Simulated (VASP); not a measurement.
Here is a VASP 6.6.1 calculation.

The input POSCAR:

```
CuF
1.0
    2.4710065500      0.0000000000      0.0000000000
    0.0000000000      2.4710065500      0.0000000000
    0.0000000000      0.0000000000      3.4165013900
Cu F
1 1
Direct
    0.0000000000      0.0000000000      0.0000000000
    0.5000000000      0.5000000000      0.5000000000
```

INCAR.step1

```
PREC = Accurate
ENCUT = 800
EDIFF = 1E-5
ISMEAR = -1
SIGMA = 0.05
LREAL = False
LASPH = True
NELM = 120
ALGO = Normal
LWAVE = True
LCHARG = False
GGA = PE
NBANDS = 16
GGA_COMPAT = False
IBRION = 2
ISIF = 3
EDIFFG = -0.005
NELMIN = 4
NSW = 100
KPAR = 8
```

INCAR.step2

```
PREC = Accurate
ENCUT = 800
EDIFF = 1E-7
ISMEAR = -1
SIGMA = 0.05
LREAL = False
LASPH = True
NELM = 120
ALGO = Normal
ISIF = 3
LWAVE = False
LCHARG = False
GGA = PS
LHFCALC = True
AEXX = 0.25
HFSCREEN = 0.207
PRECFOCK = Normal
IBRION = 2
NSW = 60
EDIFFG = -0.01
ISTART = 1
GGA_COMPAT = False
NELMIN = 4
KPAR = 8
```

KPOINTS

```
regular mesh
0
Gamma
  6 6 4
```

Potentials or basis: VASP PAW PBE potentials, release 64 (Cu, F).

The run is started by

```bash
$ cat potpaw_PBE.64/Cu/POTCAR potpaw_PBE.64/F/POTCAR > POTCAR
$ cp INCAR.step1 INCAR
$ mpirun -np 8 vasp_std > vasp.out
$ cp INCAR.step2 INCAR
$ mpirun -np 8 vasp_std > vasp.out
```

(1) Predict the relaxed volume.

(2) Predict the relaxed cell.

(3) Predict the space group after relaxing (to 0.1 Å).

(4) What does it give for the band gap on the k mesh?

## Answers

(1) 10.02 Å³/atom.

(2) a = 2.711 Å, b = 2.711 Å, c = 2.727 Å, α = 90.00°, β = 90.00°, γ = 90.00°.

(3) Pm-3m (No. 221).

(4) zero (bands 9 and 10 overlap by 0.13 eV).

Caveat: the k points lie up to 0.58 Å⁻¹ apart in the final cell; a cell axis changed by over 15 % at a fixed basis, so the end point is rough; the PAW data sets were made with another functional, which shifts forces and pressure a little.

Time and hardware: the VASP run behind this (2 atoms in its input) took 71 min of wall time on 8 MPI ranks of Intel Xeon Platinum 8375C (Ice Lake). The host was shared with other jobs, which can slow a run.
